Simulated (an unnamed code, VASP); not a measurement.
## Cu in VASP and in the unnamed code

```
Cu
1.0
     2.52059    0.00000    0.00000
    -1.26030    2.18290    0.00000
     0.00000    0.00000    4.11652
Cu
2
Cartesian
  0.0729 1.3267 1.0545
  1.1874 0.8562 3.0620
```

Change from the starting cell: atom 2 moved 0.30 Å.

Alike in both runs: task single point; functional PBEsol; k mesh 18 × 18 × 8; occupations gaussian, width 0.15 eV; no spin polarisation.

```csv
,VASP,unnamed code
version,VASP 6.6.1,unnamed code
potentials or method,"VASP PAW PBE potentials, release 64 (Cu)","scalar-relativistic, plane waves, PAW"
plane-wave cutoff (eV),520,420
valence electrons in the cell,22,38
```

|  | VASP | unnamed code | unnamed code less VASP |
| --- | --- | --- | --- |
| gap on the k mesh at the Fermi level (eV) | none | none | - |
| pressure (GPa) | 2.3 | 1.6 | -0.68 |
| traceless stress, the component that is largest in VASP (GPa) | -5.31 | -5.34 | -0.033 |
| rms of the force components (eV/Å) | 0.380 | 0.380 | -0.0004 |

VASP's potentials were made for PBE, not for PBEsol. Atom by atom the forces differ by 0.001 eV/Å (rms over components). A gap of «none» marks a metal or a gap that the smearing closes. VASP's potentials hold 22 valence electrons a cell and the unnamed code's 38, so a difference there can come from the potentials and not from the codes.

Cost of the runs:

|  | VASP | unnamed code |
| --- | --- | --- |
| wall time | not given | 20 s |
| run on | 1 core | 1 thread |
| processor | Intel Xeon 8259CL | AMD EPYC 7R43 (Zen 3) |
| launch command | `mpirun -np 1 vasp_std > vasp.out` | `dft run input.yaml --threads 1 --pin off --max-ram 2560MiB --backend cpu --events-out ev --progress --plain --runs-dir out` |

Each time is that of a single run on a host shared with other jobs, which can slow it. A time includes anything else that the run computed. The unnamed code was a development build.
